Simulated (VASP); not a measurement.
# Ti (Fd-3m) in VASP: notebook

Ti is run at these levels: RPBE; tasks: single point.

All numbers are computed with VASP 6.6.1; they aren't measurements. Logs are shortened: lines on timing, memory, paths and dates and some standing lists are left out, and cuts for length are marked.

### Step 1. The cell of the first run

It takes space group Fd-3m (No. 227, cubic). Conventional cell: a = 5.974 Å, b = 5.974 Å, c = 5.974 Å, α = 90.00°, β = 90.00°, γ = 90.00°. Within 3.4 Å of Ti (site symmetry -43m) lie 4 Ti at 2.59 Å.

This isn't the form of Ti at room conditions, which is hcp.

### Step 2. Single point, RPBE (26.66 Å³/atom)

Input file INCAR:

```
  ALGO = Normal
  EDIFF = 1E-6
  ENCUT = 500
  GGA = RP
  GGA_COMPAT = False
  ISIF = 2
  ISMEAR = -1
  LASPH = True
  LCHARG = False
  LREAL = False
  LWAVE = False
  NBANDS = 19
  NELM = 120
  PREC = Accurate
  SIGMA = 0.1
```

Input file KPOINTS:

```
k-points
0
Gamma
  11 11 11
```

Input file POSCAR:

```
Ti
1.0
    0.0000000000      2.9872348922      2.9872348922
    2.9872348922      0.0000000000      2.9872348922
    2.9872348922      2.9872348922      0.0000000000
Ti
2
Direct
    0.1250000000      0.1250000000      0.1250000000
    0.8750000000      0.8750000000      0.8750000000
```

Potentials or basis: VASP PAW PBE potentials, release 64 (Ti_sv).

Started as:

```console
> cat potpaw_PBE.64/Ti_sv/POTCAR > POTCAR
> mpirun -np 1 vasp_std > vasp.out
```

OUTCAR:

```text
EDIFF = 1E-6
   ENCUT = 500
   GGA = RP
   ISIF = 2
   ISMEAR = -1
   LASPH = True
   LREAL = False
   NELM = 120
   PREC = Accurate

 ion  position               nearest neighbor table
   1  0.125  0.125  0.125-   2 2.59   2 2.59   2 2.59   2 2.59
   2  0.875  0.875  0.875-   1 2.59   1 2.59   1 2.59   1 2.59

  LATTYP: Found a face centered cubic cell.
 ALAT       =     5.9744697844

  Lattice vectors:

 A1 = (   0.0000000000,   2.9872348922,   2.9872348922)
 A2 = (   2.9872348922,   0.0000000000,   2.9872348922)
 A3 = (   2.9872348922,   2.9872348922,   0.0000000000)

Analysis of symmetry for initial positions (statically):
=====================================================================
 Subroutine PRICEL returns:
 Original cell was already a primitive cell.

 Routine SETGRP: Setting up the symmetry group for a
 face centered cubic supercell.

 Subroutine GETGRP returns: Found 48 space group operations
 (whereof 12 operations were pure point group operations)
 out of a pool of 48 trial point group operations.

The static configuration has the point symmetry D_3d.
 The point group associated with its full space group is O_h .

Analysis of symmetry for dynamics (positions and initial velocities):
=====================================================================
 Subroutine PRICEL returns:
 Original cell was already a primitive cell.

 Routine SETGRP: Setting up the symmetry group for a
 face centered cubic supercell.

 Subroutine GETGRP returns: Found 48 space group operations
 (whereof 12 operations were pure point group operations)
 out of a pool of 48 trial point group operations.

The dynamic configuration has the point symmetry D_3d.
 The point group associated with its full space group is O_h .

 Subroutine INISYM returns: Found 48 space group operations
 (whereof 12 operations are pure point group operations),
 and found     1 'primitive' translations

----------------------------------------------------------------------------------------

                                     Primitive cell

  volume of cell :      53.3136

  direct lattice vectors                    reciprocal lattice vectors
     0.000000000  2.987234892  2.987234892    -0.167378870  0.167378870  0.167378870
     2.987234892  0.000000000  2.987234892     0.167378870 -0.167378870  0.167378870
     2.987234892  2.987234892  0.000000000     0.167378870  0.167378870 -0.167378870

  length of vectors
     4.224588099  4.224588099  4.224588099     0.289908707  0.289908707  0.289908707

  position of ions in fractional coordinates (direct lattice)
     0.125000000  0.125000000  0.125000000
     0.875000000  0.875000000  0.875000000

  ion indices of the primitive-cell ions
   primitive index   ion index
                 1           1
                 2           2

----------------------------------------------------------------------------------------

 KPOINTS: k-points

Automatic generation of k-mesh.
 Grid dimensions read from file:
 generate k-points for:   11   11   11

 Generating k-lattice:

  Cartesian coordinates                     Fractional coordinates (reciprocal lattice)
    -0.015216261  0.015216261  0.015216261     0.090909091  0.000000000  0.000000000
     0.015216261 -0.015216261  0.015216261     0.000000000  0.090909091  0.000000000
     0.015216261  0.015216261 -0.015216261     0.000000000  0.000000000  0.090909091

  Length of vectors
     0.026355337  0.026355337  0.026355337

  Shift w.r.t. Gamma in fractional coordinates (k-lattice)
     0.000000000  0.000000000  0.000000000

 Subroutine IBZKPT returns following result:
 ===========================================

 Found     56 irreducible k-points:

 Following reciprocal coordinates:
            Coordinates               Weight
  0.000000  0.000000  0.000000      1.000000
  0.090909  0.000000  0.000000      8.000000
  0.181818  0.000000  0.000000      8.000000
  0.272727  0.000000  0.000000      8.000000
  0.363636  0.000000  0.000000      8.000000
  0.454545  0.000000  0.000000      8.000000
[... 16 lines left out ...]
 -0.272727  0.181818  0.000000     24.000000
 -0.181818  0.181818  0.000000     12.000000
 [... further k-points ...]
   k-points           NKPTS =     56   k-points in BZ     NKDIM =     56   number of bands    NBANDS=     19
   number of dos      NEDOS =    301   number of ions     NIONS =      2
   total plane-waves  NPLWV =  32768
   dimension x,y,z NGX =    32 NGY =   32 NGZ =   32
   dimension x,y,z NGXF=    64 NGYF=   64 NGZF=   64
   ions per type =               2
   NGX,Y,Z   is equivalent  to a cutoff of  12.59, 12.59, 12.59 a.u.
   NGXF,Y,Z  is equivalent  to a cutoff of  25.19, 25.19, 25.19 a.u.
 SYSTEM =  unknown system
   PREC   = accura    normal or accurate (medium, high low for compatibility)
   ISTART =      0    job   : 0-new  1-cont  2-samecut
   ICHARG =      2    charge: 1-file 2-atom 10-const
   ISPIN  =      1    spin polarized calculation?
   LNONCOLLINEAR =      F non collinear calculations
   LSORBIT =      F    spin-orbit coupling
   LASPH  =      T    aspherical Exc in radial PAW
   ENCUT  =  500.0 eV  36.75 Ry    6.06 a.u.   7.70  7.70  7.70*2*pi/ulx,y,z
   NELM   =    120;   NELMIN=  2; NELMDL= -5     # of ELM steps
   EDIFF  = 0.1E-05   stopping-criterion for ELM
   LREAL  =      F    real-space projection
   EDIFFG = 0.1E-04   stopping-criterion for IOM
   NSW    =      0    number of steps for IOM
   IBRION =     -1    ionic relax: 0-MD 1-quasi-New 2-CG
   NFREE  =      0    steps in history (QN), initial steepest desc. (CG)
   ISIF   =      2    stress and relaxation
   ISYM   =      2    0-nonsym 1-usesym 2-fastsym
   POTIM  = 0.5000    time-step for ionic-motion
   TEBEG  =    0.0;   TEEND  =   0.0 temperature during run
   PSTRESS=    0.0 pullay stress
   NELECT =      24.0000    total number of electrons
   NUPDOWN=      -1.0000    fix difference up-down
   EMIN   =  10.00;   EMAX   =-10.00  energy-range for DOS
   EFERMI =   0.00;   METHOD = LEGACY
   ISMEAR =    -1;   SIGMA  =   0.10  broadening in eV -4-tet -1-fermi 0-gaus
   EFERMI_NEDOS =   21; number of points for ismear=-14 and -15
   IALGO  =     38    algorithm
   IMIX   =      4    mixing-type and parameters
     AMIX     =   0.40;   BMIX     =  1.00
     AMIX_MAG =   1.60;   BMIX_MAG =  1.00
  volume/ion in A,a.u.               =      26.66       179.89
  Fermi-wavevector in a.u.,A,eV,Ry     =   1.254679  2.370999 21.418546  1.574219
  Thomas-Fermi vector in A             =   2.388472
   LORBIT       =      0    0 simple, 1 ext, 2 COOP (PROOUT), +10 PAW based schemes
   GGA     = RP    functional components
   LHFCALC =     F    Hartree Fock is set to
   AEXX    =    0.0000 exact exchange contribution
   IVDW    =     0    specifies the selected vdW correction
   LEPSILON=     F    determine dielectric tensor
   LRPA    =     F    only Hartree local field effects (RPA)
 non-spin polarized calculation
  energy-cutoff  :      500.00
  volume of cell :       53.31
 maximum number of plane-waves:      1375
   NGX = 15   NGY = 15   NGZ = 15

 number of electron      24.0000011 magnetization

 Free energy of the ion-electron system (eV)
  ---------------------------------------------------
  ext. energy  EPLUGINS =         0.00000000
  ---------------------------------------------------
  free energy    TOTEN  =       -10.26986815 eV

  energy without entropy =      -10.00115325  energy(sigma->0) =      -10.13551070

 E-fermi :   4.2649     XC(G=0):  -9.2327

 val. band max:        4.2520479618   @ k =   0.3636   0.1818   0.0000
 cond. band min:       4.2667418297   @ k =  -0.3636   0.3636   0.0000
 fundamental gap:      0.0146938680
 Fermi energy:         4.2649126923

 k-point     1 :       0.0000    0.0000    0.0000
  band No.  band energies     occupation
      1     -52.6750      2.00000
      2     -52.3833      2.00000
      3     -29.0078      2.00000
      4     -29.0078      2.00000
      5     -29.0078      2.00000
      6     -28.5199      2.00000
[... 11 lines left out ...]
     18       7.5738      0.00000
     19       7.5738      0.00000

 k-point     2 :       0.0909    0.0000    0.0000
  band No.  band energies     occupation
      1     -52.6707      2.00000
      2     -52.3877      2.00000
      3     -29.0127      2.00000
      4     -29.0127      2.00000
      5     -29.0074      2.00000
      6     -28.5212      2.00000
[... 11 lines left out ...]
     18       7.5673      0.00000
     19       7.5673      0.00000

 k-point     3 :       0.1818    0.0000    0.0000
  band No.  band energies     occupation
      1     -52.6582      2.00000
      2     -52.4004      2.00000
      3     -29.0255      2.00000
      4     -29.0255      2.00000
      5     -29.0065      2.00000
      6     -28.5244      2.00000
[... 11 lines left out ...]
     18       7.5412      0.00000
     19       7.5412      0.00000

 k-point     4 :       0.2727    0.0000    0.0000
  band No.  band energies     occupation
      1     -52.6398      2.00000
      2     -52.4192      2.00000
      3     -29.0412      2.00000
      4     -29.0412      2.00000
      5     -29.0057      2.00000
      6     -28.5283      2.00000
[... 11 lines left out ...]
     18       7.4792      0.00000
     19       7.4792      0.00000

 k-point     5 :       0.3636    0.0000    0.0000
  band No.  band energies     occupation
      1     -52.6195      2.00000
      2     -52.4398      2.00000
      3     -29.0549      2.00000
      4     -29.0549      2.00000
      5     -29.0053      2.00000
      6     -28.5315      2.00000
[... 11 lines left out ...]
     18       7.3692      0.00000
     19       7.3692      0.00000
[... 334 lines left out ...]
      2     -52.4720      2.00000
      3     -29.1096      2.00000
      4     -29.0798      2.00000
      5     -28.9260      2.00000
      6     -28.6086      2.00000
[... 11 lines left out ...]
     18       7.2779      0.00000
     19       7.3329      0.00000

 k-point    22 :      -0.3636    0.1818    0.0000
  band No.  band energies     occupation
      1     -52.5942      2.00000
      2     -52.4653      2.00000
      3     -29.1095      2.00000
      4     -29.0707      2.00000
      5     -28.9344      2.00000
      6     -28.5997      2.00000
[... 11 lines left out ...]
     18       6.9494      0.00000
     19       7.5551      0.00000

 k-point    23 :      -0.2727    0.1818    0.0000
  band No.  band energies     occupation
      1     -52.6126      2.00000
      2     -52.4467      2.00000
      3     -29.0979      2.00000
      4     -29.0562      2.00000
      5     -28.9515      2.00000
      6     -28.5818      2.00000
[... 11 lines left out ...]
     18       6.8976      0.00000
     19       7.6662      0.00000

 k-point    24 :      -0.1818    0.1818    0.0000
  band No.  band energies     occupation
      1     -52.6328      2.00000
      2     -52.4263      2.00000
      3     -29.0766      2.00000
      4     -29.0405      2.00000
      5     -28.9728      2.00000
      6     -28.5597      2.00000
[... 11 lines left out ...]
     18       7.1365      0.00000
     19       7.6853      0.00000

 [... further k-points ...]

------------------------ aborting loop because EDIFF is reached ----------------------------------------

  FORCE on cell =-STRESS in cart. coord.  units (eV):
  Direction    XX          YY          ZZ          XY          YZ          ZX
  --------------------------------------------------------------------------------------
  -------------------------------------------------------------------------------------
  Total       -0.5520238     -0.5520238     -0.5520238     -0.0000000      0.0000000      0.0000000
  in kB      -16.5893853    -16.5893853    -16.5893853     -0.0000000      0.0000000      0.0000000
  external PRESSURE =     -16.5893853 kB  Pullay stress =       0.0000000 kB

 VOLUME and BASIS-vectors are now :
 -----------------------------------------------------------------------------
  energy-cutoff  :      500.00
  volume of cell :       53.31
      direct lattice vectors                 reciprocal lattice vectors
     0.000000000  2.987234892  2.987234892    -0.167378870  0.167378870  0.167378870
     2.987234892  0.000000000  2.987234892     0.167378870 -0.167378870  0.167378870
     2.987234892  2.987234892  0.000000000     0.167378870  0.167378870 -0.167378870

 POSITION                                       TOTAL-FORCE (eV/Angst)
 -----------------------------------------------------------------------------------
      0.74681      0.74681      0.74681        -0.000000     -0.000000     -0.000000
      5.22766      5.22766      5.22766         0.000000      0.000000      0.000000
 -----------------------------------------------------------------------------------
    total drift:                                0.000000      0.000000     -0.000000

  FREE ENERGIE OF THE ION-ELECTRON SYSTEM (eV)
  ---------------------------------------------------
  free  energy   TOTEN  =       -10.2698681522 eV

  energy  without entropy=      -10.0011532468  energy(sigma->0) =      -10.13551070
```

Run time: 41 s. Hardware: 1 thread of Intel Xeon (Emerald Rapids), shared host; peak memory 0.19 GiB.

What came out:

```yaml
Free_energy: -10.2699 eV
Pressure: -1.7 GPa
Band_gap_on_the_k_mesh: zero (bands 12 and 13 overlap by 0.18 eV)
```

Caveat: the PAW data sets were made with another functional, which shifts forces and pressure a little.

(Continued in part 2 of 2.)
